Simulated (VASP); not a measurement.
Here is a VASP 6.6.1 calculation.

Contents of INCAR:

```
SYSTEM = AcC
ALGO     = Normal         ! electronic algorithm
EDIFF    = 1E-6           ! SCF threshold, eV
ENCUT    = 520            ! plane-wave cutoff, eV
GGA      = PS             ! functional
ISIF     = 2              ! what is computed and relaxed
ISMEAR   = 0              ! smearing method
LASPH    = .True.         ! aspherical terms in the spheres
LCHARG   = .False.        ! write CHGCAR
LREAL    = .False.        ! projectors in reciprocal space
LWAVE    = .False.        ! write WAVECAR
NBANDS   = 23             ! bands
NELM     = 100            ! most SCF steps
PREC     = Accurate       ! precision mode
SIGMA    = 0.05           ! smearing width, eV
```

KPOINTS

```
k-points
0
Gamma
  8 8 6
  0 0 0
```

Contents of POSCAR:

```
AcC
1.0
    4.3685744093      0.0000000000      0.0000000000
   -2.1842872046      3.7832964168      0.0000000000
    0.0000000000      0.0000000000      5.9240592896
Ac C
2 2
Direct
    0.6666666667      0.3333333333      0.0625394424
    0.3333333333      0.6666666667      0.5625394424
    0.6666666667      0.3333333333      0.5626605576
    0.3333333333      0.6666666667      0.0626605576
```

Potentials or basis: VASP PAW PBE potentials, release 64 (Ac, C).

The run is started by

```bash
$ cat potpaw_PBE.64/Ac/POTCAR potpaw_PBE.64/C/POTCAR > POTCAR
$ mpirun -np 1 vasp_std > vasp.out
```

(1) Predict the pressure.

(2) Estimate the band gap on the k mesh.

Answers

(1) 1.2 GPa.

(2) zero (bands 15 and 16 overlap by 1.94 eV).

Caveat: the PAW data sets were made with another functional, which shifts forces and pressure a little; spin-orbit coupling is left out, which moves the levels of the heavy elements.

Run time: the PBEsol single point behind this (4 atoms in its input) needed 75 s of wall time on one MPI rank of Intel Xeon Platinum 8259CL (Skylake/Cascade Lake). The host was shared with other jobs, which can slow a run.
